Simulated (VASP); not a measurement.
# Al5W3 (P1) in VASP: single point with r2SCAN

Aim: the single point of Al5W3 with r2SCAN.

All numbers are computed with VASP 6.6.1; they aren't measurements. Logs are shortened: lines on timing, memory, paths and dates and some standing lists are left out, and cuts for length are marked.

**1. The cell of the first run**

The typed cell holds 8 atoms: a = 4.851 Å, b = 4.755 Å, c = 6.780 Å, α = 90.14°, β = 88.81°, γ = 119.70°.

**2. Single point, r2SCAN**

File POSCAR:

```
Al5W3
1.0
    4.8502330000      0.0403670000      0.0503750000
   -2.3901570000      4.1105120000     -0.0056320000
    0.0701700000      0.0314540000      6.7794000000
W Al
3 5
Direct
    0.4976630000      0.4770420000      0.1791530000
    0.0161570000      0.5159850000      0.8346580000
    0.4918600000      0.0011670000      0.5141370000
    0.8276620000      0.1589890000      0.1521300000
    0.6833580000      0.8509160000      0.8285630000
    0.8282180000      0.6511710000      0.4938750000
    0.1674630000      0.8444590000      0.1821380000
    0.3415020000      0.1795890000      0.8493130000
```

File INCAR.step1:

```
  PREC = Accurate
  ENCUT = 440
  ISMEAR = -1
  SIGMA = 0.0146
  LREAL = False
  LASPH = True
  NELM = 120
  NBANDS = 38
  GGA = PE
  ALGO = Normal
  EDIFF = 1E-5
  LWAVE = True
  LCHARG = False
  GGA_COMPAT = False
```

File INCAR.step2:

```
  PREC = Accurate
  ENCUT = 440
  EDIFF = 1E-6
  ISMEAR = -1
  SIGMA = 0.0146
  LREAL = False
  LASPH = True
  NELM = 120
  ALGO = Normal
  ISIF = 2
  LWAVE = False
  LCHARG = True
  METAGGA = R2SCAN
  LMIXTAU = True
  LELF = True
  LVHAR = True
  NBANDS = 38
  ISTART = 1
  GGA_COMPAT = False
```

File KPOINTS:

```
Automatic mesh
0
Gamma
  4 4 3
  0 0 0.5
```

Potentials or basis: VASP PAW PBE potentials, release 64 (W_sv, Al).

Command:

```sh
cat potpaw_PBE.64/W_sv/POTCAR potpaw_PBE.64/Al/POTCAR > POTCAR
cp INCAR.step1 INCAR
mpirun -np 1 vasp_std > vasp.out
cp INCAR.step2 INCAR
mpirun -np 1 vasp_std > vasp.out
```

OUTCAR:

```text
PREC = Accurate
   ENCUT = 440
   EDIFF = 1E-6
   ISMEAR = -1
   LREAL = False
   LASPH = True
   NELM = 120
   ISIF = 2
   METAGGA = R2SCAN
   ISTART = 1

 ion  position               nearest neighbor table
   1  0.498  0.477  0.179-   8 2.56   6 2.57   7 2.62   4 2.70   4 2.82   5 2.82   7 2.83   4 2.83
                             7 2.90   3 3.20   2 3.33   3 3.38   2 3.41
   2  0.016  0.516  0.835-   4 2.60   6 2.69   7 2.73   8 2.74   5 2.75   8 2.75   5 2.77   5 2.81
                             8 2.84   3 3.15   1 3.33   3 3.35   1 3.41
   3  0.492  0.001  0.514-   5 2.58   8 2.64   7 2.66   6 2.69   6 2.80   4 2.81   6 2.85   2 3.15
                             1 3.20   2 3.35   1 3.38
   4  0.828  0.159  0.152-   5 2.55   2 2.60   1 2.70   7 2.73   7 2.79   3 2.81   1 2.82   1 2.83
                             7 2.84   8 3.16   8 3.20   6 3.29   6 3.35
   5  0.683  0.851  0.829-   4 2.55   3 2.58   6 2.67   2 2.75   2 2.77   8 2.78   8 2.78   8 2.79
                             2 2.81   1 2.82
   6  0.828  0.651  0.494-   7 2.53   1 2.57   5 2.67   3 2.69   2 2.69   3 2.80   3 2.85   4 3.29
                             8 3.31   4 3.35
   7  0.167  0.844  0.182-   6 2.53   1 2.62   8 2.64   3 2.66   2 2.73   4 2.73   4 2.79   1 2.83
                             4 2.84   1 2.90
   8  0.342  0.180  0.849-   1 2.56   7 2.64   3 2.64   2 2.74   2 2.75   5 2.78   5 2.78   5 2.79
                             2 2.84   4 3.16   4 3.20   6 3.31

  LATTYP: Found a triclinic cell.
 ALAT       =     4.8506625619
 B/A-ratio  =     0.9802603773
 C/A-ratio  =     1.3977134079
 COS(alpha) =     0.0023763254
 COS(beta)  =     0.0207720108
 COS(gamma) =     0.4954447461

  Lattice vectors:

 A1 = (  -4.8502330000,  -0.0403670000,  -0.0503750000)
 A2 = (  -2.3901570000,   4.1105120000,  -0.0056320000)
 A3 = (  -0.0701700000,  -0.0314540000,  -6.7794000000)

Analysis of symmetry for initial positions (statically):
=====================================================================
 Subroutine PRICEL returns:
 Original cell was already a primitive cell.

 Routine SETGRP: Setting up the symmetry group for a
 triclinic supercell.

 Subroutine GETGRP returns: Found  1 space group operations
 (whereof  1 operations were pure point group operations)
 out of a pool of  2 trial point group operations.

The static configuration has the point symmetry C_1 .

Analysis of symmetry for dynamics (positions and initial velocities):
=====================================================================
 Subroutine PRICEL returns:
 Original cell was already a primitive cell.

 Routine SETGRP: Setting up the symmetry group for a
 triclinic supercell.

 Subroutine GETGRP returns: Found  1 space group operations
 (whereof  1 operations were pure point group operations)
 out of a pool of  2 trial point group operations.

The dynamic configuration has the point symmetry C_1 .

 Subroutine INISYM returns: Found  1 space group operations
 (whereof  1 operations are pure point group operations),
 and found     1 'primitive' translations

----------------------------------------------------------------------------------------

                                     Primitive cell

  volume of cell :     135.7971

  direct lattice vectors                    reciprocal lattice vectors
     4.850233000  0.040367000  0.050375000     0.205210401  0.119320901 -0.002677631
    -2.390157000  4.110512000 -0.005632000    -0.002003574  0.242112159 -0.001102576
     0.070170000  0.031454000  6.779400000    -0.001526501 -0.000685491  0.147524659

  length of vectors
     4.850662562  4.754912313  6.779836100     0.237394094  0.242122959  0.147534149

  position of ions in fractional coordinates (direct lattice)
     0.497663000  0.477042000  0.179153000
     0.016157000  0.515985000  0.834658000
     0.491860000  0.001167000  0.514137000
     0.827662000  0.158989000  0.152130000
     0.683358000  0.850916000  0.828563000
     0.828218000  0.651171000  0.493875000
     0.167463000  0.844459000  0.182138000
     0.341502000  0.179589000  0.849313000

  ion indices of the primitive-cell ions
   primitive index   ion index
                 1           1
                 2           2
                 3           3
                 4           4
                 5           5
                 6           6
                 7           7
                 8           8

----------------------------------------------------------------------------------------

 KPOINTS: Automatic mesh

Automatic generation of k-mesh.
 Grid dimensions read from file:
 generate k-points for:    4    4    3

 Generating k-lattice:

  Cartesian coordinates                     Fractional coordinates (reciprocal lattice)
     0.051302600  0.029830225 -0.000669408     0.250000000 -0.000000000  0.000000000
    -0.000500893  0.060528040 -0.000275644     0.000000000  0.250000000  0.000000000
    -0.000508834 -0.000228497  0.049174886     0.000000000  0.000000000  0.333333333

  Length of vectors
     0.059348523  0.060530740  0.049178050

  Shift w.r.t. Gamma in fractional coordinates (k-lattice)
     0.000000000  0.000000000  0.500000000

 Subroutine IBZKPT returns following result:
 ===========================================

 Found     26 irreducible k-points:

 Following reciprocal coordinates:
            Coordinates               Weight
  0.000000 -0.000000  0.166667      2.000000
  0.250000  0.000000  0.166667      2.000000
  0.500000 -0.000000  0.166667      2.000000
 -0.250000 -0.000000  0.166667      2.000000
  0.000000  0.250000  0.166667      2.000000
  0.250000  0.250000  0.166667      2.000000
[... 16 lines left out ...]
 -0.250000  0.250000  0.500000      2.000000
 -0.000000  0.500000  0.500000      1.000000
 [... further k-points ...]
   k-points           NKPTS =     26   k-points in BZ     NKDIM =     26   number of bands    NBANDS=     38
   number of dos      NEDOS =    301   number of ions     NIONS =      8
   total plane-waves  NPLWV =  62208
   dimension x,y,z NGX =    36 NGY =   36 NGZ =   48
   dimension x,y,z NGXF=    72 NGYF=   72 NGZF=   96
   ions per type =               3   5
   NGX,Y,Z   is equivalent  to a cutoff of  12.34, 12.59, 11.77 a.u.
   NGXF,Y,Z  is equivalent  to a cutoff of  24.68, 25.17, 23.54 a.u.
 SYSTEM =  unknown system
   PREC   = accura    normal or accurate (medium, high low for compatibility)
   ISTART =      1    job   : 0-new  1-cont  2-samecut
   ICHARG =      0    charge: 1-file 2-atom 10-const
   ISPIN  =      1    spin polarized calculation?
   LNONCOLLINEAR =      F non collinear calculations
   LSORBIT =      F    spin-orbit coupling
   LASPH  =      T    aspherical Exc in radial PAW
   ENCUT  =  440.0 eV  32.34 Ry    5.69 a.u.   8.30  8.13 11.60*2*pi/ulx,y,z
   NELM   =    120;   NELMIN=  2; NELMDL=  0     # of ELM steps
   EDIFF  = 0.1E-05   stopping-criterion for ELM
   LREAL  =      F    real-space projection
   EDIFFG = 0.1E-04   stopping-criterion for IOM
   NSW    =      0    number of steps for IOM
   IBRION =     -1    ionic relax: 0-MD 1-quasi-New 2-CG
   NFREE  =      0    steps in history (QN), initial steepest desc. (CG)
   ISIF   =      2    stress and relaxation
   ISYM   =      2    0-nonsym 1-usesym 2-fastsym
   POTIM  = 0.5000    time-step for ionic-motion
   TEBEG  =    0.0;   TEEND  =   0.0 temperature during run
   PSTRESS=    0.0 pullay stress
   NELECT =      57.0000    total number of electrons
   NUPDOWN=      -1.0000    fix difference up-down
   EMIN   =  10.00;   EMAX   =-10.00  energy-range for DOS
   EFERMI =   0.00;   METHOD = LEGACY
   ISMEAR =    -1;   SIGMA  =   0.01  broadening in eV -4-tet -1-fermi 0-gaus
   EFERMI_NEDOS =   21; number of points for ismear=-14 and -15
   IALGO  =     38    algorithm
   IMIX   =      4    mixing-type and parameters
     AMIX     =   0.40;   BMIX     =  1.00
     AMIX_MAG =   1.60;   BMIX_MAG =  1.00
  volume/ion in A,a.u.               =      16.97       114.55
  Fermi-wavevector in a.u.,A,eV,Ry     =   1.225753  2.316337 20.442347  1.502470
  Thomas-Fermi vector in A             =   2.360779
   LORBIT       =      0    0 simple, 1 ext, 2 COOP (PROOUT), +10 PAW based schemes
   METAGGA = R2SCAN    functional components
   LHFCALC =     F    Hartree Fock is set to
   AEXX    =    0.0000 exact exchange contribution
   IVDW    =     0    specifies the selected vdW correction
   LEPSILON=     F    determine dielectric tensor
   LRPA    =     F    only Hartree local field effects (RPA)
 non-spin polarized calculation
  energy-cutoff  :      440.00
  volume of cell :      135.80
 maximum number of plane-waves:      2859
 NGX is ok and might be reduce to    36
   NGX = 17   NGY = 17   NGZ = 23

 number of electron      56.9999998 magnetization

 Free energy of the ion-electron system (eV)
  ---------------------------------------------------
  ext. energy  EPLUGINS =         0.00000000
  ---------------------------------------------------
  free energy    TOTEN  =      -184.50744494 eV

  energy without entropy =     -184.50390012  energy(sigma->0) =     -184.50567253

 E-fermi :   7.8402     XC(G=0): -12.0213

 val. band max:        7.8337146228   @ k =   0.2500   0.5000   0.1667
 cond. band min:       7.8549327111   @ k =   0.5000   0.0000   0.5000
 fundamental gap:      0.0212180883
 Fermi energy:         7.8401774400

 k-point     1 :       0.0000   -0.0000    0.1667
  band No.  band energies     occupation
      1     -67.7778      2.00000
      2     -67.6229      2.00000
      3     -67.5301      2.00000
      4     -31.4355      2.00000
      5     -31.3218      2.00000
      6     -31.2935      2.00000
[... 30 lines left out ...]
     37      12.6901      0.00000
     38      12.9361      0.00000

 k-point     2 :       0.2500    0.0000    0.1667
  band No.  band energies     occupation
      1     -67.7777      2.00000
      2     -67.6229      2.00000
      3     -67.5301      2.00000
      4     -31.4372      2.00000
      5     -31.3277      2.00000
      6     -31.2902      2.00000
[... 30 lines left out ...]
     37      12.3224      0.00000
     38      12.5858      0.00000

 k-point     3 :       0.5000   -0.0000    0.1667
  band No.  band energies     occupation
      1     -67.7777      2.00000
      2     -67.6229      2.00000
      3     -67.5301      2.00000
      4     -31.4398      2.00000
      5     -31.3317      2.00000
      6     -31.2946      2.00000
[... 30 lines left out ...]
     37      12.3879      0.00000
     38      13.2612      0.00000

 k-point     4 :      -0.2500   -0.0000    0.1667
  band No.  band energies     occupation
      1     -67.7777      2.00000
      2     -67.6229      2.00000
      3     -67.5301      2.00000
      4     -31.4381      2.00000
      5     -31.3273      2.00000
      6     -31.2950      2.00000
[... 30 lines left out ...]
     37      12.4766      0.00000
     38      12.7469      0.00000
[... 703 lines left out ...]
      4     -31.4376      2.00000
      5     -31.3346      2.00000
      6     -31.2921      2.00000
[... 30 lines left out ...]
     37      11.9490      0.00000
     38      12.2933      0.00000

 k-point    23 :      -0.2500    0.2500    0.5000
  band No.  band energies     occupation
      1     -67.7778      2.00000
      2     -67.6229      2.00000
      3     -67.5301      2.00000
      4     -31.4363      2.00000
      5     -31.3281      2.00000
      6     -31.2977      2.00000
[... 30 lines left out ...]
     37      12.4195      0.00000
     38      12.8641      0.00000

 k-point    24 :      -0.0000    0.5000    0.5000
  band No.  band energies     occupation
      1     -67.7777      2.00000
      2     -67.6230      2.00000
      3     -67.5301      2.00000
      4     -31.4395      2.00000
      5     -31.3334      2.00000
      6     -31.2919      2.00000
[... 30 lines left out ...]
     37      12.0859      0.00000
     38      12.4651      0.00000

 [... further k-points ...]

------------------------ aborting loop because EDIFF is reached ----------------------------------------

  FORCE on cell =-STRESS in cart. coord.  units (eV):
  Direction    XX          YY          ZZ          XY          YZ          ZX
  --------------------------------------------------------------------------------------
  -------------------------------------------------------------------------------------
  Total       -4.5291688     -3.4989110     -2.3762111     -0.7106496      2.5528583      1.4844731
  in kB      -53.4365630    -41.2812560    -28.0352891     -8.3844688     30.1194278     17.5142824
  external PRESSURE =     -40.9177027 kB  Pullay stress =       0.0000000 kB

 VOLUME and BASIS-vectors are now :
 -----------------------------------------------------------------------------
  energy-cutoff  :      440.00
  volume of cell :      135.80
      direct lattice vectors                 reciprocal lattice vectors
     4.850233000  0.040367000  0.050375000     0.205210401  0.119320901 -0.002677631
    -2.390157000  4.110512000 -0.005632000    -0.002003574  0.242112159 -0.001102576
     0.070170000  0.031454000  6.779400000    -0.001526501 -0.000685491  0.147524659

 POSITION                                       TOTAL-FORCE (eV/Angst)
 -----------------------------------------------------------------------------------
      1.28615      1.98661      1.23693        -0.338575      1.587690      0.734045
     -1.09635      2.14787      5.65639        -0.072653      0.334194     -1.514622
      2.41892      0.04082      3.51031        -0.187118     -0.758128     -0.534271
      3.64502      0.69172      1.07215         0.066386      0.072939      0.742359
      1.33876      3.55135      5.64679         0.112506     -0.644645      0.530559
      2.49530      2.72561      3.38623        -0.157030      0.114709      1.003288
     -1.19337      3.48365      1.23847         0.576157     -0.853320     -0.907540
      1.28671      0.77870      5.77402         0.000327      0.146561     -0.053818
 -----------------------------------------------------------------------------------
    total drift:                               -0.000420     -0.004035      0.000936

  FREE ENERGIE OF THE ION-ELECTRON SYSTEM (eV)
  ---------------------------------------------------
  free  energy   TOTEN  =      -184.5074449406 eV

  energy  without entropy=     -184.5039001211  energy(sigma->0) =     -184.50567253
```

Run time: 7.9 min. Hardware: 1 thread of Intel Xeon 8481C, shared host; peak memory 0.29 GiB.

What came out:

```
Free energy            : -184.5074 eV
Pressure               : -4.1 GPa
Largest force          : 1.782 eV/Å
Band gap on the k mesh : zero (an odd number of electrons rules out a gap without spin polarisation)
```

Forces on the atoms (eV/Å):
```
W   -0.339  1.588  0.734
W   -0.073  0.334 -1.515
W   -0.187 -0.758 -0.534
Al   0.066  0.073  0.742
Al   0.113 -0.645  0.531
Al  -0.157  0.115  1.003
Al   0.576 -0.853 -0.908
Al   0.000  0.147 -0.054
```

Caveat: the k points lie up to 0.38 Å⁻¹ apart, too coarse for converged energies and pressures of a metal; the PAW data sets were made with another functional, which shifts forces and pressure a little; spin-orbit coupling is left out, which moves the levels of the heavy elements.

The gap in the log of VASP goes by the Fermi energy; the results here count the filled bands.